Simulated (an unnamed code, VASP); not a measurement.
## Two plane-wave programs on C

```xyz
2
Lattice="0.0000 1.7801 1.7356 1.7801 0.0000 1.7356 1.7801 1.7801 0.0000" Properties=species:S:1:pos:R:3 pbc="T T T"
C     1.7801    1.7801    1.7356
C     2.6702    2.6702    2.6035
```

Change from the starting cell: strain +0.000 along x and y, -0.025 along z, atoms carried along.

Alike in both runs: task single point; functional r2SCAN; k mesh 12 × 12 × 12; occupations gaussian, width 0.05 eV; no spin polarisation.

```csv
,VASP,unnamed code
version,VASP 6.6.1,unnamed code
potentials or method,"VASP PAW PBE potentials, release 64 (C_h)","scalar-relativistic, plane waves, PAW"
plane-wave cutoff (eV),1430,500
valence electrons in the cell,8,8
```

The unnamed code gave:

```
gap on the k mesh at the Fermi level (eV)                     : 3.76
least direct gap on the mesh (eV)                             : 5.48
pressure (GPa)                                                : 12.0
traceless stress, the component that is largest in VASP (GPa) : 16.75
```

Task: What did VASP give for the same quantities?

Result: gap on the k mesh at the Fermi level (eV): 3.77; least direct gap on the mesh (eV): 5.48; pressure (GPa): 11.3; traceless stress, the component that is largest in VASP (GPa): 16.79.

VASP's potentials were made for PBE, not for r2SCAN.

How long it took:

|  | VASP | unnamed code |
| --- | --- | --- |
| wall time | not given | 1.2 s |
| run on | 1 core | 2 threads |
| processor | Intel Xeon Platinum 8488C (Sapphire Rapids) | virtual AMD Turin (Zen 5) |
| launch command | `mpirun -np 1 vasp_std > vasp.out` | `dft run input.yaml --threads 2 --pin off --max-ram 5120MiB --backend cpu --events-out ev --progress --plain --runs-dir out` |

Each run was timed once on a host shared with other jobs, which can slow it. A run may also have computed things that aren't shown. The unnamed code was a development build.
